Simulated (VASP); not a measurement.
# Ga9N7 (a cell with a defect) in VASP: relaxation of the atoms with PBE

Aim: the relaxation of the atoms of Ga9N7 (a cell with a defect) with PBE.

All numbers are computed with VASP 6.6.1; they aren't measurements. Logs are shortened: lines on timing, memory, paths and dates and some standing lists are left out, and cuts for length are marked.

**1. The cell of the first run**

The cell holds a defect, 16 atoms: a = 5.243 Å, b = 6.437 Å, c = 6.437 Å, α = 120.00°, β = 90.00°, γ = 90.00°.

**2. Relaxation of the atoms, PBE**

File INCAR:

```
ALGO = Fast
EDIFF = 1E-7
EDIFFG = -0.025
ENCUT = 520
GGA = PE
IBRION = 2
ISIF = 2
ISMEAR = 0
KPAR = 4
LASPH = T
LCHARG = F
LREAL = Auto
LWAVE = F
NELECT = 154.0
NELM = 60
NSW = 65
PREC = Accurate
SIGMA = 0.01
```

File KPOINTS:

```
k-points
0
Gamma
  4 4 4
```

File POSCAR:

```
Ga9N7
1.0
    0.0000000000      0.0000000000     -5.2431684262
    6.4367416346      0.0000000001      0.0000000000
   -3.2183708173     -5.5743817732      0.0000000000
Ga N
9 7
Direct
    0.5954527088      0.1666666667      0.3333333333
    0.4866223082      0.6667204281      0.3334408562
    0.4866223082      0.1665591438      0.8332795719
    0.4866223082      0.6667204281      0.8332795719
   -0.0152645888      0.8047386334      0.1523693167
   -0.0152645888      0.3476306833      0.1523693167
   -0.0111789693      0.8333333333      0.6666666667
   -0.0152645888      0.3476306833      0.6952613666
    0.1656360967      0.1666666667      0.3333333333
    0.1185429822      0.6696945739      0.3393891477
    0.1185429822      0.1606108523      0.8303054261
    0.1185429822      0.6696945739      0.8303054261
    0.6221214232      0.8088964945      0.1544482473
    0.6221214232      0.3455517527      0.1544482473
    0.6140237897      0.8333333333      0.6666666667
    0.6221214232      0.3455517527      0.6911035055
```

Potentials or basis: VASP PAW PBE potentials, release 64 (Ga_d, N).

On the command line:

```console
cat potpaw_PBE.64/Ga_d/POTCAR potpaw_PBE.64/N/POTCAR > POTCAR
mpirun -np 4 vasp_std > vasp.out
```

OUTCAR:

```text
EDIFF = 1E-7
   EDIFFG = -0.025
   ENCUT = 520
   GGA = PE
   IBRION = 2
   ISIF = 2
   ISMEAR = 0
   LASPH = T
   LREAL = Auto
   NELECT = 154.0
   NELM = 60
   NSW = 65
   PREC = Accurate

 ion  position               nearest neighbor table
   1  0.595  0.167  0.333-  14 2.00  13 2.00  16 2.00   9 2.25   6 2.87   5 2.87   8 2.87
   2  0.487  0.667  0.333-  13 1.93  14 1.93  10 1.93  15 1.97
   3  0.487  0.167  0.833-  16 1.93  14 1.93  11 1.93  15 1.97
   4  0.487  0.667  0.833-  16 1.93  13 1.93  12 1.93  15 1.97
   5  0.985  0.805  0.152-  13 1.90  10 1.93  12 1.93   9 2.23   1 2.87
   6  0.985  0.348  0.152-  14 1.90  10 1.93  11 1.93   9 2.23   1 2.87
   7  0.989  0.833  0.667-  12 1.95  11 1.95  10 1.95  15 1.97
   8  0.985  0.348  0.695-  16 1.90  11 1.93  12 1.93   9 2.23   1 2.87
   9  0.166  0.167  0.333-   6 2.23   5 2.23   8 2.23   1 2.25
  10  0.119  0.670  0.339-   2 1.93   5 1.93   6 1.93   7 1.95
  11  0.119  0.161  0.830-   3 1.93   8 1.93   6 1.93   7 1.95
  12  0.119  0.670  0.830-   4 1.93   8 1.93   5 1.93   7 1.95
  13  0.622  0.809  0.154-   5 1.90   2 1.93   4 1.93   1 2.00
  14  0.622  0.346  0.154-   6 1.90   2 1.93   3 1.93   1 2.00
  15  0.614  0.833  0.667-   7 1.97   4 1.97   3 1.97   2 1.97
  16  0.622  0.346  0.691-   8 1.90   3 1.93   4 1.93   1 2.00

  LATTYP: Found a hexagonal cell.
 ALAT       =     6.4367416346
 C/A-ratio  =     0.8145687250

  Lattice vectors:

 A1 = (   6.4367416346,   0.0000000001,   0.0000000000)
 A2 = (  -3.2183708173,  -5.5743817732,   0.0000000000)
 A3 = (   0.0000000000,   0.0000000000,  -5.2431684262)

Analysis of symmetry for initial positions (statically):
=====================================================================
 Subroutine PRICEL returns:
 Original cell was already a primitive cell.

 Routine SETGRP: Setting up the symmetry group for a
 hexagonal supercell.

 Subroutine GETGRP returns: Found  6 space group operations
 (whereof  2 operations were pure point group operations)
 out of a pool of 24 trial point group operations.

The static configuration has the point symmetry C_1h.
 The point group associated with its full space group is C_3v.

Analysis of symmetry for dynamics (positions and initial velocities):
=====================================================================
 Subroutine PRICEL returns:
 Original cell was already a primitive cell.

 Routine SETGRP: Setting up the symmetry group for a
 hexagonal supercell.

 Subroutine GETGRP returns: Found  6 space group operations
 (whereof  2 operations were pure point group operations)
 out of a pool of 24 trial point group operations.

The dynamic configuration has the point symmetry C_1h.
 The point group associated with its full space group is C_3v.

 Subroutine INISYM returns: Found  6 space group operations
 (whereof  2 operations are pure point group operations),
 and found     1 'primitive' translations

----------------------------------------------------------------------------------------

                                     Primitive cell

  volume of cell :     188.1294

  direct lattice vectors                    reciprocal lattice vectors
     0.000000000  0.000000000 -5.243168426     0.000000000  0.000000000 -0.190724371
     6.436741635  0.000000000  0.000000000     0.155358108 -0.089696045  0.000000000
    -3.218370817 -5.574381773  0.000000000     0.000000000 -0.179392091  0.000000000

  length of vectors
     5.243168426  6.436741635  6.436741635     0.190724371  0.179392091  0.179392091

  position of ions in fractional coordinates (direct lattice)
     0.595452709  0.166666667  0.333333333
     0.486622308  0.666720428  0.333440856
     0.486622308  0.166559144  0.833279572
     0.486622308  0.666720428  0.833279572
     0.984735411  0.804738633  0.152369317
     0.984735411  0.347630683  0.152369317
[... 8 lines left out ...]
     0.614023790  0.833333333  0.666666667
     0.622121423  0.345551753  0.691103506

  ion indices of the primitive-cell ions
   primitive index   ion index
                 1           1
                 2           2
                 3           3
                 4           4
                 5           5
                 6           6
[... 8 lines left out ...]
                15          15
                16          16

----------------------------------------------------------------------------------------

 KPOINTS: k-points

Automatic generation of k-mesh.
 Grid dimensions read from file:
 generate k-points for:    4    4    4

 Generating k-lattice:

  Cartesian coordinates                     Fractional coordinates (reciprocal lattice)
     0.000000000  0.000000000 -0.047681093     0.250000000  0.000000000  0.000000000
     0.038839527 -0.022424011  0.000000000     0.000000000  0.250000000  0.000000000
     0.000000000 -0.044848023  0.000000000     0.000000000  0.000000000  0.250000000

  Length of vectors
     0.047681093  0.044848023  0.044848023

  Shift w.r.t. Gamma in fractional coordinates (k-lattice)
     0.000000000  0.000000000  0.000000000

 Subroutine IBZKPT returns following result:
 ===========================================

 Found     13 irreducible k-points:

 Following reciprocal coordinates:
            Coordinates               Weight
  0.000000  0.000000  0.000000      1.000000
  0.250000  0.000000  0.000000      2.000000
  0.500000  0.000000  0.000000      1.000000
  0.000000  0.250000  0.000000      6.000000
  0.250000  0.250000  0.000000      6.000000
  0.250000  0.000000  0.250000      6.000000
  0.500000  0.250000  0.000000      6.000000
  0.000000  0.500000  0.000000      3.000000
  0.250000  0.500000  0.000000      6.000000
  0.500000  0.500000  0.000000      3.000000
  0.000000  0.250000  0.250000      6.000000
  0.250000  0.250000  0.250000     12.000000
  0.500000  0.250000  0.250000      6.000000
   k-points           NKPTS =     13   k-points in BZ     NKDIM =     13   number of bands    NBANDS=     92
   number of dos      NEDOS =    301   number of ions     NIONS =     16
   total plane-waves  NPLWV =  92160
   dimension x,y,z NGX =    40 NGY =   48 NGZ =   48
   dimension x,y,z NGXF=    80 NGYF=   96 NGZF=   96
   ions per type =               9   7
   NGX,Y,Z   is equivalent  to a cutoff of  12.68, 12.40, 12.40 a.u.
   NGXF,Y,Z  is equivalent  to a cutoff of  25.37, 24.79, 24.79 a.u.
 SYSTEM =  unknown system
   PREC   = accura    normal or accurate (medium, high low for compatibility)
   ISTART =      0    job   : 0-new  1-cont  2-samecut
   ICHARG =      2    charge: 1-file 2-atom 10-const
   ISPIN  =      1    spin polarized calculation?
   LNONCOLLINEAR =      F non collinear calculations
   LSORBIT =      F    spin-orbit coupling
   LASPH  =      T    aspherical Exc in radial PAW
   ENCUT  =  520.0 eV  38.22 Ry    6.18 a.u.   9.75 11.97 11.97*2*pi/ulx,y,z
   NELM   =     60;   NELMIN=  2; NELMDL= -5     # of ELM steps
   EDIFF  = 0.1E-06   stopping-criterion for ELM
   LREAL  =      T    real-space projection
   EDIFFG = -.3E-01   stopping-criterion for IOM
   NSW    =     65    number of steps for IOM
   IBRION =      2    ionic relax: 0-MD 1-quasi-New 2-CG
   NFREE  =      1    steps in history (QN), initial steepest desc. (CG)
   ISIF   =      2    stress and relaxation
   ISYM   =      2    0-nonsym 1-usesym 2-fastsym
   POTIM  = 0.5000    time-step for ionic-motion
   TEBEG  =    0.0;   TEEND  =   0.0 temperature during run
   PSTRESS=    0.0 pullay stress
   NELECT =     154.0000    total number of electrons
   NUPDOWN=      -1.0000    fix difference up-down
   EMIN   =  10.00;   EMAX   =-10.00  energy-range for DOS
   EFERMI =   0.00;   METHOD = LEGACY
   ISMEAR =     0;   SIGMA  =   0.01  broadening in eV -4-tet -1-fermi 0-gaus
   EFERMI_NEDOS =   21; number of points for ismear=-14 and -15
   IALGO  =     68    algorithm
   IMIX   =      4    mixing-type and parameters
     AMIX     =   0.40;   BMIX     =  1.00
     AMIX_MAG =   1.60;   BMIX_MAG =  1.00
  volume/ion in A,a.u.               =      11.76        79.35
  Fermi-wavevector in a.u.,A,eV,Ry     =   1.531427  2.893977 31.909304  2.345268
  Thomas-Fermi vector in A             =   2.638773
   LORBIT       =      0    0 simple, 1 ext, 2 COOP (PROOUT), +10 PAW based schemes
   GGA     = PE    functional components
   LHFCALC =     F    Hartree Fock is set to
   AEXX    =    0.0000 exact exchange contribution
   IVDW    =     0    specifies the selected vdW correction
   LEPSILON=     F    determine dielectric tensor
   LRPA    =     F    only Hartree local field effects (RPA)
 conjugate gradient relaxation of ions
 non-spin polarized calculation
 RMM-DIIS sequential band-by-band and
 Gauss-broadening in eV      SIGMA  =   0.01
  energy-cutoff  :      520.00
  volume of cell :      188.13
 maximum number of plane-waves:      5096
 NGX is ok and might be reduce to    40

--------------------------------------- Ionic step        1  -------------------------------------------

 number of electron     153.9999911 magnetization

 Free energy of the ion-electron system (eV)
  ---------------------------------------------------
  ext. energy  EPLUGINS =         0.00000000
  ---------------------------------------------------
  free energy    TOTEN  =       -70.03650678 eV

  energy without entropy =      -70.03612449  energy(sigma->0) =      -70.03631564

------------------------ aborting loop because EDIFF is reached ----------------------------------------

  FORCE on cell =-STRESS in cart. coord.  units (eV):
  Direction    XX          YY          ZZ          XY          YZ          ZX
  --------------------------------------------------------------------------------------
  -------------------------------------------------------------------------------------
  Total       46.0491809     46.0491809     45.6832148      0.0000000      0.0000000      0.0000000
  in kB      392.1713809    392.1713809    389.0546820      0.0000000      0.0000000      0.0000000
  external PRESSURE =     391.1324813 kB  Pullay stress =       0.0000000 kB
[... 285 lines left out ...]
  energy  without entropy=      -70.1428978664  energy(sigma->0) =      -70.14298604

--------------------------------------- Ionic step        7  -------------------------------------------

 number of electron     153.9999902 magnetization

 Free energy of the ion-electron system (eV)
  ---------------------------------------------------
  ext. energy  EPLUGINS =         0.00000000
  ---------------------------------------------------
  free energy    TOTEN  =       -70.14309461 eV

  energy without entropy =      -70.14291827  energy(sigma->0) =      -70.14300644

 E-fermi :   8.3385     XC(G=0): -11.9305

 val. band max:        8.3384792315   @ k =   0.5000   0.0000   0.0000
 cond. band min:       8.3384815290   @ k =   0.5000   0.0000   0.0000
 fundamental gap:      0.0000022975
 Fermi energy:         8.3384806076

 k-point     1 :       0.0000    0.0000    0.0000
  band No.  band energies     occupation
      1     -10.6346      2.00000
      2      -9.8513      2.00000
      3      -9.8282      2.00000
      4      -9.8282      2.00000
      5      -9.7691      2.00000
      6      -9.6252      2.00000
[... 1185 lines left out ...]
     88      12.7512      0.00000
     89      12.8555      0.00000
 [bands above 89 left out]

------------------------ aborting loop because EDIFF is reached ----------------------------------------

  FORCE on cell =-STRESS in cart. coord.  units (eV):
  Direction    XX          YY          ZZ          XY          YZ          ZX
  --------------------------------------------------------------------------------------
  -------------------------------------------------------------------------------------
  Total       46.6500636     46.6500636     44.6420667      0.0000000      0.0000000      0.0000000
  in kB      397.2887133    397.2887133    380.1878898      0.0000000      0.0000000      0.0000000
  external PRESSURE =     391.5884388 kB  Pullay stress =       0.0000000 kB
[... 31 lines left out ...]
  FREE ENERGIE OF THE ION-ELECTRON SYSTEM (eV)
  ---------------------------------------------------
  free  energy   TOTEN  =       -70.1430946096 eV

  energy  without entropy=      -70.1429182743  energy(sigma->0) =      -70.14300644

 reached required accuracy - stopping structural energy minimisation
```

Run time: 6.8 min. Hardware: 4 MPI ranks of Oxide Virtual Turin-like, shared host; peak memory 0.37 GiB.

What came out:

```yaml
Free_energy: -70.1431 eV
Energy_gained_by_relaxing: 6.7 meV/atom
Ionic_steps: 7
Largest_force_after_relaxing: 0.025 eV/Å
```

Forces in eV/Å, atoms in the order of the input:
```
Ga   0.000  0.000 -0.021
Ga   0.000  0.009  0.004
Ga   0.008 -0.004  0.004
Ga  -0.008 -0.004  0.004
Ga   0.007 -0.004 -0.013
Ga  -0.007 -0.004 -0.013
Ga   0.000  0.000  0.012
Ga   0.000  0.008 -0.013
Ga   0.000  0.000 -0.025
N    0.000  0.006 -0.001
N    0.005 -0.003 -0.001
N   -0.005 -0.003 -0.001
N    0.006 -0.003  0.013
N   -0.006 -0.003  0.013
N    0.000  0.000  0.023
N    0.000  0.007  0.013
```

Step by step:
| step | energy change (eV) | largest force (eV/Å) | pressure (GPa) |
| --- | --- | --- | --- |
| 1 | 0.0000 | 1.1573 | 39.11 |
| 2 | -0.0741 | 0.8382 | 39.26 |
| 3 | -0.0973 | 0.2842 | 39.12 |
| 4 | -0.1053 | 0.0962 | 39.14 |
| 5 | -0.1061 | 0.0529 | 39.16 |
| 6 | -0.1066 | 0.0275 | 39.16 |
| 7 | -0.1066 | 0.0250 | 39.16 |

Final structure:
```
Ga N
1.0
     0.00000    0.00000   -5.24317
     6.43674    0.00000    0.00000
    -3.21837   -5.57438    0.00000
Ga N
9 7
Direct
  0.59331 0.16667 0.33333
  0.48340 0.66598 0.33197
  0.48340 0.16803 0.83402
  0.48340 0.66598 0.83402
  0.98908 0.81172 0.15586
  0.98908 0.34414 0.15586
  0.99194 0.83333 0.66667
  0.98908 0.34414 0.68828
  0.16359 0.16667 0.33333
  0.11696 0.66937 0.33874
  0.11696 0.16126 0.83063
  0.11696 0.66937 0.83063
  0.62288 0.80680 0.15340
  0.62288 0.34660 0.15340
  0.61420 0.83333 0.66667
  0.62288 0.34660 0.69320
```

Levels at points of the mesh, in eV from the Fermi level:
```tsv
k point	band 75	band 76	band 77	band 78	band 79	band 80
(0.00, 0.00, 0.00)	-1.98	-0.79	-0.03	-0.03	0.58	1.01
(0.50, 0.00, 0.00)	-1.82	0.00	0.00	0.63	0.78	1.12
(0.00, 0.50, 0.00)	-2.60	-1.65	-0.51	1.23	1.46	2.17
(0.50, 0.50, 0.00)	-2.41	-1.18	-0.56	1.74	1.84	2.24
```

Caveat: the cell carries a net charge on a neutralising background, which shifts energy and pressure; the cell is charged against a uniform background, so pressure and absolute levels hang on convention.
